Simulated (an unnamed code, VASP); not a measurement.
# One calculation of Al5GaN6, two programs

```
Al N Ga
1.0
     3.14783    0.00000    0.00000
    -1.57391    2.72610    0.00000
     0.00000    0.00000   15.13844
Al N Ga
5 6 1
Cartesian
  0.0000 1.8174 5.0423
  1.5739 0.9087 2.5192
  0.0000 1.8174 10.0884
  1.5739 0.9087 7.5653
  1.5739 0.9087 12.6115
  0.0000 1.8174 1.9214
  1.5739 0.9087 4.4445
  0.0000 1.8174 6.9676
  1.5739 0.9087 9.4906
  0.0000 1.8174 12.0137
  1.5739 0.9087 14.5368
  0.0000 1.8174 15.1345
```

Alike in both runs: task relaxation of cell and atoms; functional PBE; k mesh 12 × 12 × 2; occupations gaussian, width 0.02 eV; no spin polarisation.

```csv
,VASP,unnamed code
version,VASP 6.6.1,unnamed code
potentials or method,"VASP PAW PBE potentials, release 64 (Al, N, Ga_d)","scalar-relativistic, plane waves, PAW"
plane-wave cutoff (eV),600,420
valence electrons in the cell,58,58
```

The unnamed code gave:

| Item | Value |
| --- | --- |
| gap on the k mesh at the Fermi level, each at its own relaxed structure (eV) | 3.29 |
| relaxed volume (Å³/atom) | 10.83 |

Task: What did VASP give for the same quantities?

Result: gap on the k mesh at the Fermi level, each at its own relaxed structure (eV): 3.31; relaxed volume (Å³/atom): 10.81.

Time and hardware:

- unnamed code: 54 s of wall time on 2 threads of an Arm Neoverse V1, started by `dft run input.yaml --threads 2 --pin off --max-ram 5120MiB --backend cpu --events-out ev --progress --plain --runs-dir out`.

Each time is that of a single run on a host shared with other jobs, which can slow it. The unnamed code's time covers its whole relaxation, of 5 steps. The unnamed code was a development build. These times show the scale of the cost.
